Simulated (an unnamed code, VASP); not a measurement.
Two plane-wave programs on SnO

File INCAR:

```
SYSTEM = SnO
PREC = Accurate ; ENCUT = 520
EDIFF = 1E-7 ; ISMEAR = 0
SIGMA = 0.15 ; LREAL = .FALSE.
LASPH = .TRUE. ; NELM = 80
ALGO = Normal ; ISIF = 2
LWAVE = .FALSE. ; LCHARG = .FALSE.
GGA = PS ; IVDW = 12
NBANDS = 28
```

The input KPOINTS:

```
Automatic mesh
0
G
  12 12 10
  0 0 0
```

File POSCAR:

```
SnO
1.0
    3.8020000000      0.0000000000      0.0000000000
    0.0000000000      3.8020000000      0.0000000000
    0.0000000000      0.0000000000      4.8360000000
Sn O
2 2
Direct
    0.0000000000      0.3816412415      0.1919739454
    0.5000000000      0.0000000000      0.7615000000
    0.0000000000      0.0000000000      0.0000000000
    0.5000000000      0.5000000000      0.0000000000
```

Input for the unnamed code:

```yaml
crystal:
  lattice:
    - [3.802, 0.0, 0.0]
    - [0.0, 3.802, 0.0]
    - [0.0, 0.0, 4.836]
  atoms:
    - { symbol: Sn, position: [0.0, 0.3816412415, 0.1919739454] }
    - { symbol: Sn, position: [0.5, 0.0, 0.7615] }
    - { symbol: O, position: [0.0, 0.0, 0.0] }
    - { symbol: O, position: [0.5, 0.5, 0.0] }
basis:
  ecutwfc: 420
kpoints:
  mp_grid: { grid: [12, 12, 10] }
hamiltonian:
  xc: pbesol
  dispersion: d3bj
scf:
  occupations: { method: gaussian, width: 0.15 }
output:
  forces: true
  stress: true
  eigenvalues: true
```

Alike in both runs: task single point; functional PBEsol; dispersion D3(BJ); k mesh 12 × 12 × 10; occupations gaussian, width 0.15 eV; no spin polarisation.

|  | VASP | unnamed code |
| --- | --- | --- |
| version | VASP 6.6.1 | unnamed code |
| potentials or method | VASP PAW PBE potentials, release 64 (Sn_d, O) | scalar-relativistic, plane waves, PAW |
| plane-wave cutoff (eV) | 520 | 420 |
| valence electrons in the cell | 40 | 40 |

The unnamed code gave:

- gap on the k mesh at the Fermi level (eV): 0.64
- least direct gap on the mesh (eV): 1.69
- pressure (GPa): 17.6
- traceless stress, the component that is largest in VASP (GPa): 20.47
- rms of the force components (eV/Å): 4.569

Task: What did VASP give for the same quantities?

Result: gap on the k mesh at the Fermi level (eV): 0.65; least direct gap on the mesh (eV): 1.66; pressure (GPa): 17.4; traceless stress, the component that is largest in VASP (GPa): 19.92; rms of the force components (eV/Å): 4.450.

VASP's potentials were made for PBE, not for PBEsol. Atom by atom the forces differ by 0.134 eV/Å (rms over components).

Time and hardware:

- unnamed code: 30 s of wall time on 1 thread of an Intel Xeon 6975P-C (Granite Rapids), started by `dft run input.yaml --threads 1 --pin off --max-ram 2560MiB --backend cpu --events-out ev --progress --plain --runs-dir out`.

Each time is that of a single run on a shared host, so it is rough. A time includes anything else that the run computed. The unnamed code was a development build.
